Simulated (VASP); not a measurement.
# BN (P6_3/mmc) in VASP: a series of runs

BN is run at these levels: PBEsol; tasks: electric field gradients.

Everything below comes from runs of VASP 6.6.1. Logs are shortened: lines on timing, memory, paths and dates and some standing lists are left out, and cuts for length are marked.

### 1 The cell of the first run

It takes space group P6_3/mmc (No. 194, hexagonal). Conventional cell: a = 2.504 Å, b = 2.504 Å, c = 6.528 Å, α = 90.00°, β = 90.00°, γ = 120.00°. Within 1.9 Å of B (site symmetry -6m2) lie 3 N at 1.45 Å. N (site symmetry -6m2) has 3 B at 1.45 Å within 1.9 Å.

### 2 Electric field gradients, PBEsol (zz strain of -2 %)

INCAR reads:

```
ALGO     = Normal         # electronic algorithm
EDIFF    = 1E-8           # SCF threshold, eV
ENCUT    = 520            # plane-wave cutoff, eV
GGA      = PS             # functional
GGA_COMPAT= F            
ISIF     = 2              # what is computed and relaxed
ISMEAR   = -1             # smearing method
LASPH    = T              # aspherical terms in the spheres
LCHARG   = F              # write CHGCAR
LEFG     = T            
LREAL    = F              # projectors in reciprocal space
LWAVE    = F              # write WAVECAR
NBANDS   = 16             # bands
NELM     = 120            # most SCF steps
PREC     = Accurate       # precision mode
SIGMA    = 0.03           # smearing width, eV
```

KPOINTS reads:

```
k-points
0
Gamma
  11 11 4
```

POSCAR reads:

```
BN
1.0
    2.5039917043      0.0000000000      0.0000000000
   -1.2519958522      2.1685204268      0.0000000000
    0.0000000000      0.0000000000      6.5279760000
B N
2 2
Direct
    0.3333333333      0.6666666667      0.2500000000
    0.6666666667      0.3333333333      0.7500000000
    0.3333333333      0.6666666667      0.7500000000
    0.6666666667      0.3333333333      0.2500000000
```

Potentials or basis: VASP PAW PBE potentials, release 64 (B, N).

Started as:

```console
cat potpaw_PBE.64/B/POTCAR potpaw_PBE.64/N/POTCAR > POTCAR
mpirun -np 1 vasp_std > vasp.out
```

OUTCAR:

```text
EDIFF = 1E-8
   ENCUT = 520
   GGA = PS
   ISIF = 2
   ISMEAR = -1
   LASPH = T
   LREAL = F
   NELM = 120
   PREC = Accurate

 ion  position               nearest neighbor table
   1  0.333  0.667  0.250-   4 1.45   4 1.45   4 1.45
   2  0.667  0.333  0.750-   3 1.45   3 1.45   3 1.45
   3  0.333  0.667  0.750-   2 1.45   2 1.45   2 1.45
   4  0.667  0.333  0.250-   1 1.45   1 1.45   1 1.45

  LATTYP: Found a hexagonal cell.
 ALAT       =     2.5039917043
 C/A-ratio  =     2.6070278064

  Lattice vectors:

 A1 = (   2.5039917043,   0.0000000000,   0.0000000000)
 A2 = (  -1.2519958522,   2.1685204268,   0.0000000000)
 A3 = (   0.0000000000,   0.0000000000,   6.5279760000)

Analysis of symmetry for initial positions (statically):
=====================================================================
 Subroutine PRICEL returns:
 Original cell was already a primitive cell.

 Routine SETGRP: Setting up the symmetry group for a
 hexagonal supercell.

 Subroutine GETGRP returns: Found 24 space group operations
 (whereof 12 operations were pure point group operations)
 out of a pool of 24 trial point group operations.

The static configuration has the point symmetry D_3d.
 The point group associated with its full space group is D_6h.

Analysis of symmetry for dynamics (positions and initial velocities):
=====================================================================
 Subroutine PRICEL returns:
 Original cell was already a primitive cell.

 Routine SETGRP: Setting up the symmetry group for a
 hexagonal supercell.

 Subroutine GETGRP returns: Found 24 space group operations
 (whereof 12 operations were pure point group operations)
 out of a pool of 24 trial point group operations.

The dynamic configuration has the point symmetry D_3d.
 The point group associated with its full space group is D_6h.

 Subroutine INISYM returns: Found 24 space group operations
 (whereof 12 operations are pure point group operations),
 and found     1 'primitive' translations

[... 142 lines left out ...]
  free energy    TOTEN  =       -36.56096194 eV

  energy without entropy =      -36.56096194  energy(sigma->0) =      -36.56096194

 E-fermi :   3.0053     XC(G=0): -10.4175

 val. band max:        2.3589378686   @ k =   0.3636   0.2727   0.0000
 cond. band min:       6.5604396142   @ k =   0.4545   0.0909   0.0000
 fundamental gap:      4.2015017456
 Fermi energy:         3.0053188313

 k-point     1 :       0.0000    0.0000    0.0000
  band No.  band energies     occupation
      1     -15.4528      2.00000
      2     -15.1070      2.00000
      3      -4.0451      2.00000
      4      -1.6795      2.00000
      5       1.0208      2.00000
      6       1.0208      2.00000
[... 433 lines left out ...]
      3      -2.4330      2.00000
      4      -2.3353      2.00000
      5      -2.1697      2.00000
      6      -0.8084      2.00000
[... 8 lines left out ...]
     15      17.2316      0.00000
     16      17.3305      0.00000

 [... further k-points ...]

------------------------ aborting loop because EDIFF is reached ----------------------------------------

  FORCE on cell =-STRESS in cart. coord.  units (eV):
  Direction    XX          YY          ZZ          XY          YZ          ZX
  --------------------------------------------------------------------------------------
  -------------------------------------------------------------------------------------
  Total        0.1808304      0.1808304      0.2664856     -0.0000000     -0.0000000      0.0000000
  in kB        8.1734826      8.1734826     12.0450701     -0.0000000     -0.0000000      0.0000000
  external PRESSURE =       9.4640117 kB  Pullay stress =       0.0000000 kB

 VOLUME and BASIS-vectors are now :
 -----------------------------------------------------------------------------
  energy-cutoff  :      520.00
  volume of cell :       35.45
      direct lattice vectors                 reciprocal lattice vectors
     2.503991704  0.000000000  0.000000000     0.399362345  0.230571958  0.000000000
    -1.251995852  2.168520427  0.000000000     0.000000000  0.461143915  0.000000000
     0.000000000  0.000000000  6.527976000     0.000000000  0.000000000  0.153186838

 POSITION                                       TOTAL-FORCE (eV/Angst)
 -----------------------------------------------------------------------------------
     -0.00000      1.44568      1.63199        -0.000000      0.000000      0.000000
      1.25200      0.72284      4.89598         0.000000     -0.000000      0.000000
     -0.00000      1.44568      4.89598        -0.000000     -0.000000      0.000000
      1.25200      0.72284      1.63199         0.000000      0.000000      0.000000
 -----------------------------------------------------------------------------------
    total drift:                                0.000000     -0.000000      0.000000

  FREE ENERGIE OF THE ION-ELECTRON SYSTEM (eV)
  ---------------------------------------------------
  free  energy   TOTEN  =       -36.5609619428 eV

  energy  without entropy=      -36.5609619428  energy(sigma->0) =      -36.56096194

 Electric field gradients (V/A^2)
---------------------------------------------------------------------
 ion       V_xx      V_yy      V_zz      V_xy      V_xz      V_yz
---------------------------------------------------------------------
   1     -17.361   -17.361    34.722     0.000    -0.000     0.000
   2     -17.361   -17.361    34.722     0.000     0.000    -0.000
   3      -1.953    -1.953     3.906    -0.001     0.000    -0.000
   4      -1.953    -1.953     3.906    -0.001    -0.000     0.000
---------------------------------------------------------------------

 Electric field gradients after diagonalization (V/A^2)
 (convention: |V_zz| > |V_xx| > |V_yy|)
----------------------------------------------------------------------
 ion       V_xx      V_yy      V_zz     asymmetry (V_yy - V_xx)/ V_zz
----------------------------------------------------------------------
   1     -17.361   -17.361    34.722       0.000
   2     -17.361   -17.361    34.722       0.000
   3      -1.954    -1.952     3.906       0.000
   4      -1.954    -1.952     3.906       0.000
----------------------------------------------------------------------

           NMR quadrupolar parameters

 Cq : quadrupolar parameter    Cq=e*Q*V_zz/h
 eta: asymmetry parameters     (V_yy - V_xx)/ V_zz
 Q  : nuclear electric quadrupole moment in mb (millibarn)
----------------------------------------------------------------------
 ion       Cq(MHz)       eta       Q (mb)
----------------------------------------------------------------------
   1       0.084       0.000       1.000
   2       0.084       0.000       1.000
   3       0.009       0.000       1.000
   4       0.009       0.000       1.000
----------------------------------------------------------------------
```

It took 24 s on 1 thread of Intel Xeon Platinum 8375C at 2.90GHz (Ice Lake), shared host; peak memory 0.16 GiB.

Results:

* Free energy: -36.5610 eV
* Pressure: 0.9 GPa
* Band gap on the k mesh: 4.20 eV (least direct gap 4.54 eV)
* Largest electric field gradient by atom: B +34.7; N +3.9 V/Å²

Stress tensor (GPa, compression positive):
```
0.82 0.00 0.00
0.00 0.82 0.00
0.00 0.00 1.20
```

Electric field gradients, principal values (V/Å²):
```csv
atom,least,middle,greatest (by size)
1 B,-17.361,-17.361,34.722
2 B,-17.361,-17.361,34.722
3 N,-1.952,-1.954,3.906
4 N,-1.952,-1.954,3.906
```

Caveat: the cell differs from its parent crystal (zz strain of -2 %); without QUAD_EFG the Cq values of the log hold for a quadrupole moment of 1 mb, not for the nuclei; the PAW data sets were made with another functional, which shifts forces and pressure a little; this functional lacks dispersion, which binds layers or chains, so the pressure and a relaxed spacing across them are unreliable.

### 3 Electric field gradients, PBEsol (zz strain of -1 %)

INCAR reads:

```
SYSTEM = BN
  PREC = Accurate
  ENCUT = 520
  EDIFF = 1E-8
  ISMEAR = -1
  SIGMA = 0.03
  LREAL = .FALSE.
  LASPH = .TRUE.
  NELM = 120
  ALGO = Normal
  ISIF = 2
  LWAVE = .FALSE.
  LCHARG = .FALSE.
  GGA = PS
  LEFG = .TRUE.
  NBANDS = 16
  GGA_COMPAT = .FALSE.
```

KPOINTS reads:

```
Automatic mesh
0
G
  11 11 4
  0 0 0
```

POSCAR: that of step 2 with these lines changed.

```diff
@@ -4,3 +4,3 @@
    -1.2519958522      2.1685204268      0.0000000000
-    0.0000000000      0.0000000000      6.5279760000
+    0.0000000000      0.0000000000      6.5945880000
 B N
```

Potentials or basis: VASP PAW PBE potentials, release 64 (B, N).

Started as:

```console
cat potpaw_PBE.64/B/POTCAR potpaw_PBE.64/N/POTCAR > POTCAR
mpirun -np 1 vasp_std > vasp.out
```

OUTCAR:

```text
SYSTEM = BN
   PREC = Accurate
   ENCUT = 520
   EDIFF = 1E-8
   ISMEAR = -1
   LREAL = .FALSE.
   LASPH = .TRUE.
   NELM = 120
   ISIF = 2
   GGA = PS

 ion  position               nearest neighbor table
   1  0.333  0.667  0.250-   4 1.45   4 1.45   4 1.45
   2  0.667  0.333  0.750-   3 1.45   3 1.45   3 1.45
   3  0.333  0.667  0.750-   2 1.45   2 1.45   2 1.45
   4  0.667  0.333  0.250-   1 1.45   1 1.45   1 1.45

  LATTYP: Found a hexagonal cell.
 ALAT       =     2.5039917043
 C/A-ratio  =     2.6336301309

  Lattice vectors:

 A1 = (   2.5039917043,   0.0000000000,   0.0000000000)
 A2 = (  -1.2519958522,   2.1685204268,   0.0000000000)
 A3 = (   0.0000000000,   0.0000000000,   6.5945880000)

Analysis of symmetry for initial positions (statically):
=====================================================================
 Subroutine PRICEL returns:
 Original cell was already a primitive cell.
[... 662 lines left out ...]
     -0.00000      1.44568      1.64865         0.000000     -0.000000      0.000000
      1.25200      0.72284      4.94594        -0.000000      0.000000      0.000000
     -0.00000      1.44568      4.94594        -0.000000     -0.000000      0.000000
      1.25200      0.72284      1.64865         0.000000      0.000000      0.000000
 -----------------------------------------------------------------------------------
    total drift:                               -0.000000      0.000000     -0.000000

  FREE ENERGIE OF THE ION-ELECTRON SYSTEM (eV)
  ---------------------------------------------------
  free  energy   TOTEN  =       -36.5637368525 eV

  energy  without entropy=      -36.5637368525  energy(sigma->0) =      -36.56373685

 Electric field gradients (V/A^2)
---------------------------------------------------------------------
 ion       V_xx      V_yy      V_zz      V_xy      V_xz      V_yz
---------------------------------------------------------------------
   1     -17.347   -17.347    34.693     0.000    -0.000     0.000
   2     -17.347   -17.347    34.693     0.000     0.000    -0.000
   3      -2.018    -2.019     4.037    -0.001    -0.000     0.000
   4      -2.018    -2.019     4.037    -0.001     0.000    -0.000
---------------------------------------------------------------------

 Electric field gradients after diagonalization (V/A^2)
 (convention: |V_zz| > |V_xx| > |V_yy|)
----------------------------------------------------------------------
 ion       V_xx      V_yy      V_zz     asymmetry (V_yy - V_xx)/ V_zz
----------------------------------------------------------------------
   1     -17.347   -17.347    34.693       0.000
   2     -17.347   -17.347    34.693       0.000
   3      -2.019    -2.018     4.037       0.000
   4      -2.019    -2.018     4.037       0.000
----------------------------------------------------------------------

           NMR quadrupolar parameters

 Cq : quadrupolar parameter    Cq=e*Q*V_zz/h
 eta: asymmetry parameters     (V_yy - V_xx)/ V_zz
 Q  : nuclear electric quadrupole moment in mb (millibarn)
----------------------------------------------------------------------
 ion       Cq(MHz)       eta       Q (mb)
----------------------------------------------------------------------
   1       0.084       0.000       1.000
   2       0.084       0.000       1.000
   3       0.010       0.000       1.000
   4       0.010       0.000       1.000
----------------------------------------------------------------------
```

stdout:

```text
POSCAR found type information on POSCAR B N
 POSCAR found :  2 types and       4 ions
 scaLAPACK will be used
 -----------------------------------------------------------------------------
|                                                                             |
|                                                                             |
|     You enforced a specific xc type in the INCAR file but a different       |
|     I HOPE YOU KNOW WHAT YOU ARE DOING!                                     |
|                                                                             |
 -----------------------------------------------------------------------------

 LDA part: xc-table for (Slater+PW92), standard interpolation
 POSCAR, INCAR and KPOINTS ok, starting setup
 FFT: planning ... GRIDC
 FFT: planning ... GRID_SOFT
 FFT: planning ... GRID
 WAVECAR not read
 entering main loop
ion   1

ion   2

ion   3

ion   4
```

It took 23 s on 1 thread of Intel Xeon Platinum 8375C at 2.90GHz (Ice Lake), shared host; peak memory 0.16 GiB.

What came out:

* Free energy: -36.5637 eV
* Pressure: 0.8 GPa
* Band gap on the k mesh: 4.22 eV (least direct gap 4.57 eV)
* Largest electric field gradient by atom: B +34.7; N +4.0 V/Å²

Levels at points of the mesh, in eV from the valence-band top:
```
           k point  band 6  band 7  band 8  band 9  band 10  band 11
(0.00, 0.00, 0.00)   -1.34   -1.30   -1.30    5.07    10.23    11.47
(0.00, 0.00, 0.50)   -1.32   -1.32   -1.32    7.51     7.51    11.54
```

Electric field gradients, principal values (V/Å²):
| atom | least | middle | greatest (by size) |
| --- | --- | --- | --- |
| 1 B | -17.347 | -17.347 | 34.693 |
| 2 B | -17.347 | -17.347 | 34.693 |
| 3 N | -2.018 | -2.019 | 4.037 |
| 4 N | -2.018 | -2.019 | 4.037 |

Caveat: the cell differs from its parent crystal (zz strain of -1 %); without QUAD_EFG the Cq values of the log hold for a quadrupole moment of 1 mb, not for the nuclei; the PAW data sets were made with another functional, which shifts forces and pressure a little; this functional lacks dispersion, which binds layers or chains, so the pressure and a relaxed spacing across them are unreliable.

[end of part 1 of 2]
